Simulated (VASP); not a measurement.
# Al5Ga (F-43m) in VASP: single point with PBE

Aim: the single point of Al5Ga with PBE.

Program: VASP 6.6.1. These are calculated values, not measurements. Logs are shortened: lines on timing, memory, paths and dates and some standing lists are left out, and cuts for length are marked.

## Step 1: The cell of the first run

It takes space group F-43m (No. 216, cubic). The conventional cell has a = 7.535 Å, b = 7.535 Å, c = 7.535 Å, α = 90.00°, β = 90.00°, γ = 90.00°. Within 4.1 Å of Al (site symmetry -43m) lie 12 Al at 3.12 Å and 4 Ga at 3.26 Å. Al (site symmetry 3m) has 9 Al at 2.66 to 3.12 Å and 3 Ga at 3.12 Å within 3.5 Å. Ga (site symmetry -43m) has 16 Al at 3.12 to 3.26 Å within 4.1 Å.

The cell was generated, and may not be a known phase.

## Step 2: Single point, PBE

Input file INCAR:

```
SYSTEM = Al5Ga
ALGO     = Normal         ! electronic algorithm
EDIFF    = 1E-6           ! SCF threshold, eV
ENCUT    = 500            ! plane-wave cutoff, eV
GGA      = PE             ! functional
GGA_COMPAT= .FALSE.      
ISIF     = 2              ! what is computed and relaxed
ISMEAR   = 0              ! smearing method
LASPH    = .TRUE.         ! aspherical terms in the spheres
LCHARG   = .TRUE.         ! write CHGCAR
LELF     = .TRUE.         ! ELF
LREAL    = .FALSE.        ! projectors in reciprocal space
LVHAR    = .TRUE.       
LWAVE    = .FALSE.        ! write WAVECAR
NBANDS   = 23             ! bands
NELM     = 120            ! most SCF steps
PREC     = Accurate       ! precision mode
SIGMA    = 0.2            ! smearing width, eV
```

Input file KPOINTS:

```
k-points
0
G
  4 4 4
  0 0 0
```

Input file POSCAR:

```
Al5Ga
1.0
    0.0000000000      3.7673992105      3.7673992105
    3.7673992105      0.0000000000      3.7673992105
    3.7673992105      3.7673992105      0.0000000000
Al Ga
5 1
Direct
    0.7500000000      0.7500000000      0.7500000000
    0.3753416335      0.3753416335      0.8739750994
    0.3753416335      0.8739750994      0.3753416335
    0.8739750994      0.3753416335      0.3753416335
    0.3753416335      0.3753416335      0.3753416335
    0.0000000000      0.0000000000      0.0000000000
```

Potentials or basis: VASP PAW PBE potentials, release 64 (Al, Ga_d).

Launch:

```
> cat potpaw_PBE.64/Al/POTCAR potpaw_PBE.64/Ga_d/POTCAR > POTCAR
> mpirun -np 1 vasp_std > vasp.out
```

OUTCAR:

```text
SYSTEM = Al5Ga
   EDIFF = 1E-6
   ENCUT = 500
   GGA = PE
   ISIF = 2
   ISMEAR = 0
   LASPH = .TRUE.
   LREAL = .FALSE.
   NELM = 120
   PREC = Accurate

 ion  position               nearest neighbor table
   1  0.750  0.750  0.750-   2 3.12   3 3.12   2 3.12   4 3.12   3 3.12   4 3.12   5 3.12   5 3.12
                             5 3.12   2 3.12   3 3.12   4 3.12
   2  0.375  0.375  0.874-   3 2.66   4 2.66   5 2.66   5 2.67   3 2.67   4 2.67   1 3.12   1 3.12
                             1 3.12   6 3.12   6 3.12   6 3.12
   3  0.375  0.874  0.375-   2 2.66   4 2.66   5 2.66   2 2.67   5 2.67   4 2.67   1 3.12   1 3.12
                             1 3.12   6 3.12   6 3.12   6 3.12
   4  0.874  0.375  0.375-   2 2.66   3 2.66   5 2.66   5 2.67   2 2.67   3 2.67   1 3.12   1 3.12
                             1 3.12   6 3.12   6 3.12   6 3.12
   5  0.375  0.375  0.375-   2 2.66   3 2.66   4 2.66   2 2.67   3 2.67   4 2.67   1 3.12   1 3.12
                             1 3.12   6 3.12   6 3.12   6 3.12
   6  0.000  0.000  0.000-   2 3.12   3 3.12   4 3.12   5 3.12   5 3.12   5 3.12   2 3.12   4 3.12
                             4 3.12   2 3.12   3 3.12   3 3.12

  LATTYP: Found a face centered cubic cell.
 ALAT       =     7.5347984210

  Lattice vectors:

 A1 = (   0.0000000000,   3.7673992105,   3.7673992105)
 A2 = (   3.7673992105,   0.0000000000,   3.7673992105)
 A3 = (   3.7673992105,   3.7673992105,   0.0000000000)

Analysis of symmetry for initial positions (statically):
=====================================================================
 Subroutine PRICEL returns:
 Original cell was already a primitive cell.

 Routine SETGRP: Setting up the symmetry group for a
 face centered cubic supercell.

 Subroutine GETGRP returns: Found 24 space group operations
 (whereof 24 operations were pure point group operations)
 out of a pool of 48 trial point group operations.

The static configuration has the point symmetry T_d .

Analysis of symmetry for dynamics (positions and initial velocities):
=====================================================================
 Subroutine PRICEL returns:
 Original cell was already a primitive cell.

 Routine SETGRP: Setting up the symmetry group for a
 face centered cubic supercell.

 Subroutine GETGRP returns: Found 24 space group operations
 (whereof 24 operations were pure point group operations)
 out of a pool of 48 trial point group operations.

The dynamic configuration has the point symmetry T_d .

 Subroutine INISYM returns: Found 24 space group operations
 (whereof 24 operations are pure point group operations),
 and found     1 'primitive' translations

----------------------------------------------------------------------------------------

                                     Primitive cell

  volume of cell :     106.9436

  direct lattice vectors                    reciprocal lattice vectors
     0.000000000  3.767399210  3.767399210    -0.132717552  0.132717552  0.132717552
     3.767399210  0.000000000  3.767399210     0.132717552 -0.132717552  0.132717552
     3.767399210  3.767399210  0.000000000     0.132717552  0.132717552 -0.132717552

  length of vectors
     5.327907058  5.327907058  5.327907058     0.229873543  0.229873543  0.229873543

  position of ions in fractional coordinates (direct lattice)
     0.750000000  0.750000000  0.750000000
     0.375341633  0.375341633  0.873975099
     0.375341633  0.873975099  0.375341633
     0.873975099  0.375341633  0.375341633
     0.375341633  0.375341633  0.375341633
     0.000000000  0.000000000  0.000000000

  ion indices of the primitive-cell ions
   primitive index   ion index
                 1           1
                 2           2
                 3           3
                 4           4
                 5           5
                 6           6

----------------------------------------------------------------------------------------

 KPOINTS: k-points

Automatic generation of k-mesh.
 Grid dimensions read from file:
 generate k-points for:    4    4    4

 Generating k-lattice:

  Cartesian coordinates                     Fractional coordinates (reciprocal lattice)
    -0.033179388  0.033179388  0.033179388     0.250000000  0.000000000  0.000000000
     0.033179388 -0.033179388  0.033179388     0.000000000  0.250000000  0.000000000
     0.033179388  0.033179388 -0.033179388     0.000000000  0.000000000  0.250000000

  Length of vectors
     0.057468386  0.057468386  0.057468386

  Shift w.r.t. Gamma in fractional coordinates (k-lattice)
     0.000000000  0.000000000  0.000000000

 Subroutine IBZKPT returns following result:
 ===========================================

 Found      8 irreducible k-points:

 Following reciprocal coordinates:
            Coordinates               Weight
  0.000000  0.000000  0.000000      1.000000
  0.250000  0.000000  0.000000      8.000000
  0.500000  0.000000  0.000000      4.000000
  0.250000  0.250000  0.000000      6.000000
  0.500000  0.250000  0.000000     24.000000
 -0.250000  0.250000  0.000000     12.000000
  0.500000  0.500000  0.000000      3.000000
 -0.250000  0.500000  0.250000      6.000000
   k-points           NKPTS =      8   k-points in BZ     NKDIM =      8   number of bands    NBANDS=     23
   number of dos      NEDOS =    301   number of ions     NIONS =      6
   total plane-waves  NPLWV =  64000
   dimension x,y,z NGX =    40 NGY =   40 NGZ =   40
   dimension x,y,z NGXF=    80 NGYF=   80 NGZF=   80
   ions per type =               5   1
   NGX,Y,Z   is equivalent  to a cutoff of  12.48, 12.48, 12.48 a.u.
   NGXF,Y,Z  is equivalent  to a cutoff of  24.96, 24.96, 24.96 a.u.
 SYSTEM =  Al5Ga
   PREC   = accura    normal or accurate (medium, high low for compatibility)
   ISTART =      0    job   : 0-new  1-cont  2-samecut
   ICHARG =      2    charge: 1-file 2-atom 10-const
   ISPIN  =      1    spin polarized calculation?
   LNONCOLLINEAR =      F non collinear calculations
   LSORBIT =      F    spin-orbit coupling
   LASPH  =      T    aspherical Exc in radial PAW
   ENCUT  =  500.0 eV  36.75 Ry    6.06 a.u.   9.71  9.71  9.71*2*pi/ulx,y,z
   NELM   =    120;   NELMIN=  2; NELMDL= -5     # of ELM steps
   EDIFF  = 0.1E-05   stopping-criterion for ELM
   LREAL  =      F    real-space projection
   EDIFFG = 0.1E-04   stopping-criterion for IOM
   NSW    =      0    number of steps for IOM
   IBRION =     -1    ionic relax: 0-MD 1-quasi-New 2-CG
   NFREE  =      0    steps in history (QN), initial steepest desc. (CG)
   ISIF   =      2    stress and relaxation
   ISYM   =      2    0-nonsym 1-usesym 2-fastsym
   POTIM  = 0.5000    time-step for ionic-motion
   TEBEG  =    0.0;   TEEND  =   0.0 temperature during run
   PSTRESS=    0.0 pullay stress
   NELECT =      28.0000    total number of electrons
   NUPDOWN=      -1.0000    fix difference up-down
   EMIN   =  10.00;   EMAX   =-10.00  energy-range for DOS
   EFERMI =   0.00;   METHOD = LEGACY
   ISMEAR =     0;   SIGMA  =   0.20  broadening in eV -4-tet -1-fermi 0-gaus
   EFERMI_NEDOS =   21; number of points for ismear=-14 and -15
   IALGO  =     38    algorithm
   IMIX   =      4    mixing-type and parameters
     AMIX     =   0.40;   BMIX     =  1.00
     AMIX_MAG =   1.60;   BMIX_MAG =  1.00
  volume/ion in A,a.u.               =      17.82       120.28
  Fermi-wavevector in a.u.,A,eV,Ry     =   1.047311  1.979132 14.923705  1.096861
  Thomas-Fermi vector in A             =   2.182186
   LORBIT       =      0    0 simple, 1 ext, 2 COOP (PROOUT), +10 PAW based schemes
   GGA     = PE    functional components
   LHFCALC =     F    Hartree Fock is set to
   AEXX    =    0.0000 exact exchange contribution
   IVDW    =     0    specifies the selected vdW correction
   LEPSILON=     F    determine dielectric tensor
   LRPA    =     F    only Hartree local field effects (RPA)
 non-spin polarized calculation
 Gauss-broadening in eV      SIGMA  =   0.20
  energy-cutoff  :      500.00
  volume of cell :      106.94
 maximum number of plane-waves:      2733
 NGX is ok and might be reduce to    40
   NGX = 19   NGY = 19   NGZ = 19

 number of electron      27.9999995 magnetization

 Free energy of the ion-electron system (eV)
  ---------------------------------------------------
  ext. energy  EPLUGINS =         0.00000000
  ---------------------------------------------------
  free energy    TOTEN  =       -20.76726845 eV

  energy without entropy =      -20.70034254  energy(sigma->0) =      -20.73380549

 E-fermi :   7.1203     XC(G=0): -10.1278

 val. band max:        7.0716287150   @ k =   0.2500   0.2500   0.0000
 cond. band min:       7.2903423500   @ k =  -0.2500   0.2500   0.0000
 fundamental gap:      0.2187136350
 Fermi energy:         7.1202848904

 k-point     1 :       0.0000    0.0000    0.0000
  band No.  band energies     occupation
      1      -7.7501      2.00000
      2      -7.7501      2.00000
      3      -7.7499      2.00000
      4      -7.7499      2.00000
      5      -7.7499      2.00000
      6      -3.8317      2.00000
[... 15 lines left out ...]
     22      14.7524      0.00000
     23      14.7524      0.00000

 k-point     2 :       0.2500    0.0000    0.0000
  band No.  band energies     occupation
      1      -7.7508      2.00000
      2      -7.7508      2.00000
      3      -7.7502      2.00000
      4      -7.7483      2.00000
      5      -7.7483      2.00000
      6      -3.3506      2.00000
[... 15 lines left out ...]
     22      12.1014      0.00000
     23      12.1014      0.00000

 k-point     3 :       0.5000    0.0000    0.0000
  band No.  band energies     occupation
      1      -7.7514      2.00000
      2      -7.7514      2.00000
      3      -7.7505      2.00000
      4      -7.7467      2.00000
      5      -7.7467      2.00000
      6      -2.1419      2.00000
[... 15 lines left out ...]
     22      12.9619      0.00000
     23      12.9630      0.00000

 k-point     4 :       0.2500    0.2500    0.0000
  band No.  band energies     occupation
      1      -7.7518      2.00000
      2      -7.7513      2.00000
      3      -7.7493      2.00000
      4      -7.7478      2.00000
      5      -7.7478      2.00000
      6      -3.1893      2.00000
[... 15 lines left out ...]
     22      12.1543      0.00000
     23      12.4808      0.00000

 k-point     5 :       0.5000    0.2500    0.0000
  band No.  band energies     occupation
      1      -7.7526      2.00000
      2      -7.7507      2.00000
      3      -7.7498      2.00000
      4      -7.7473      2.00000
      5      -7.7463      2.00000
      6      -2.0984      2.00000
[... 15 lines left out ...]
     22      12.1387      0.00000
     23      12.5828      0.00000

 k-point     6 :      -0.2500    0.2500    0.0000
  band No.  band energies     occupation
      1      -7.7516      2.00000
      2      -7.7505      2.00000
      3      -7.7496      2.00000
      4      -7.7477      2.00000
      5      -7.7476      2.00000
      6      -2.5598      2.00000
[... 15 lines left out ...]
     22      12.4471      0.00000
     23      12.5952      0.00000

 k-point     7 :       0.5000    0.5000    0.0000
  band No.  band energies     occupation
      1      -7.7539      2.00000
      2      -7.7528      2.00000
      3      -7.7484      2.00000
      4      -7.7456      2.00000
      5      -7.7456      2.00000
      6      -1.3770      2.00000
[... 15 lines left out ...]
     22      11.0990      0.00000
     23      11.0990      0.00000

 k-point     8 :      -0.2500    0.5000    0.2500
  band No.  band energies     occupation
      1      -7.7526      2.00000
      2      -7.7499      2.00000
      3      -7.7496      2.00000
      4      -7.7487      2.00000
      5      -7.7456      2.00000
      6      -0.9755      2.00000
[... 15 lines left out ...]
     22      13.5204      0.00000
     23      13.5274      0.00000

------------------------ aborting loop because EDIFF is reached ----------------------------------------

  FORCE on cell =-STRESS in cart. coord.  units (eV):
  Direction    XX          YY          ZZ          XY          YZ          ZX
  --------------------------------------------------------------------------------------
  -------------------------------------------------------------------------------------
  Total        0.2716845      0.2716845      0.2716845     -0.0000000      0.0000000     -0.0000000
  in kB        4.0702442      4.0702442      4.0702442     -0.0000000      0.0000000     -0.0000000
  external PRESSURE =       4.0702442 kB  Pullay stress =       0.0000000 kB

 VOLUME and BASIS-vectors are now :
 -----------------------------------------------------------------------------
  energy-cutoff  :      500.00
  volume of cell :      106.94
      direct lattice vectors                 reciprocal lattice vectors
     0.000000000  3.767399210  3.767399210    -0.132717552  0.132717552  0.132717552
     3.767399210  0.000000000  3.767399210     0.132717552 -0.132717552  0.132717552
     3.767399210  3.767399210  0.000000000     0.132717552  0.132717552 -0.132717552

 POSITION                                       TOTAL-FORCE (eV/Angst)
 -----------------------------------------------------------------------------------
      5.65110      5.65110      5.65110        -0.000000     -0.000000     -0.000000
      4.70667      4.70667      2.82812        -0.004415     -0.004415      0.004415
      4.70667      2.82812      4.70667        -0.004415      0.004415     -0.004415
      2.82812      4.70667      4.70667         0.004415     -0.004415     -0.004415
      2.82812      2.82812      2.82812         0.004415      0.004415      0.004415
      0.00000      0.00000      0.00000        -0.000000     -0.000000     -0.000000
 -----------------------------------------------------------------------------------
    total drift:                               -0.000000     -0.000000     -0.000000

  FREE ENERGIE OF THE ION-ELECTRON SYSTEM (eV)
  ---------------------------------------------------
  free  energy   TOTEN  =       -20.7672684507 eV

  energy  without entropy=      -20.7003425385  energy(sigma->0) =      -20.73380549
```

It took 20 s on 1 thread of Intel Xeon 8481C, shared host; peak memory 0.23 GiB.

What came out:

```
Free energy            : -20.7673 eV
Pressure               : 0.4 GPa
Largest force          : 0.008 eV/Å
Band gap on the k mesh : zero (bands 14 and 15 overlap by 3.24 eV)
```

Forces in eV/Å, atoms in the order of the input:
```
Al   0.000  0.000  0.000
Al  -0.004 -0.004  0.004
Al  -0.004  0.004 -0.004
Al   0.004 -0.004 -0.004
Al   0.004  0.004  0.004
Ga   0.000  0.000  0.000
```

Caveat: the k points lie up to 0.36 Å⁻¹ apart, too coarse for converged energies and pressures of a metal.

The gap in the log of VASP goes by the Fermi energy; the results here count the filled bands.